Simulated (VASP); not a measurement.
Set up this calculation in VASP 6.6.1, as the native input.

```
Task                   : single point
Functional             : PBE
Potentials or basis    : VASP PAW PBE potentials, release 64 (B, Ir)
Cutoff                 : 500 eV
k mesh                 : 4 × 4 × 4
Occupations            : gaussian, width 0.1 eV
Spin                   : collinear spin
Starting moments       : [0.0, 1.0, 1.0, 1.0, 1.0] μB
Dipole correction      : no
Further INCAR settings : ALGO = Normal; EDIFF = 1e-06; NBANDS = 32
```

The structure of BIr4 lies in POSCAR:

```
BIr4
1.0
    4.0873841097      0.0000000000      0.0000000000
    0.0000000000      4.0873841097      0.0000000000
    0.0000000000      0.0000000000      4.0873841097
B Ir
1 4
Direct
    0.0000000000      0.0000000000      0.0000000000
    0.5000000000      0.0000000000      0.0000000000
    0.0000000000      0.5000000000      0.0000000000
    0.0000000000      0.0000000000      0.5000000000
    0.5000000000      0.5000000000      0.5000000000
```

The cell was generated, and may not be a known phase.

These files were run (other wordings do the same):

INCAR

```
PREC = Accurate ; ENCUT = 500
EDIFF = 1E-6 ; ISMEAR = 0
SIGMA = 0.1 ; LREAL = False
LASPH = True ; NELM = 200
ALGO = Normal ; ISIF = 2
LWAVE = False ; LCHARG = False
ISPIN = 2 ; MAGMOM = 0 1 1 1 1
LORBIT = 11 ; LMAXMIX = 4
GGA = PE ; NBANDS = 32
GGA_COMPAT = False
```

KPOINTS

```
Automatic mesh
0
Gamma
  4 4 4
```

Potentials or basis: VASP PAW PBE potentials, release 64 (B, Ir).

Launch:

```console
$ cat potpaw_PBE.64/B/POTCAR potpaw_PBE.64/Ir/POTCAR > POTCAR
$ mpirun -np 1 vasp_std > vasp.out
```

Results of the run:

```json
{"Pressure": "0.9 GPa", "Net moment": "0.00 μB per cell", "Valence electrons inside the program's atomic spheres": "B 2.12; Ir 8.37, 7.95 (each value once)"}
```

Caveat: the k points lie up to 0.38 Å⁻¹ apart.

Run time: 34 s on 1 thread of Intel(R) Xeon(R) Processor (Emerald Rapids), with other jobs on the host, peak memory 0.2 GiB.
